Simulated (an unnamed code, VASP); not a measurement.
One calculation of LiF, two programs

```
Li F
1.0
     0.02681    2.14461    2.14461
     2.14461    0.02681    2.14461
     2.17142    2.17142    0.00000
Li F
1 1
Direct
  0.00243 0.00243 0.99757
  0.24757 0.24757 0.25243
```

Change from the starting cell: shear_xy strain +2.5%.

Alike in both runs: task single point; functional r2SCAN; k mesh 10 × 10 × 10; no spin polarisation.

|  | VASP | unnamed code |
| --- | --- | --- |
| version | VASP 6.6.1 | unnamed code |
| potentials or method | VASP PAW PBE potentials, release 64 (Li_sv, F) | plane waves, PAW |
| plane-wave cutoff (eV) | 520 | 500 |
| occupations | gaussian, width 0.01 eV | fixed |
| valence electrons in the cell | 10 | 10 |

|  | VASP | unnamed code | unnamed code less VASP |
| --- | --- | --- | --- |
| gap on the k mesh at the Fermi level (eV) | 8.71 | 8.61 | -0.093 |
| rms of the force components (eV/Å) | 0.016 | 0.002 | -0.0148 |

VASP's potentials were made for PBE, not for r2SCAN. Atom by atom the forces differ by 0.015 eV/Å (rms over components).

Noted on VASP's run: the cutoff is under 1.25 times that of the potentials, so the pressure is a little rough.
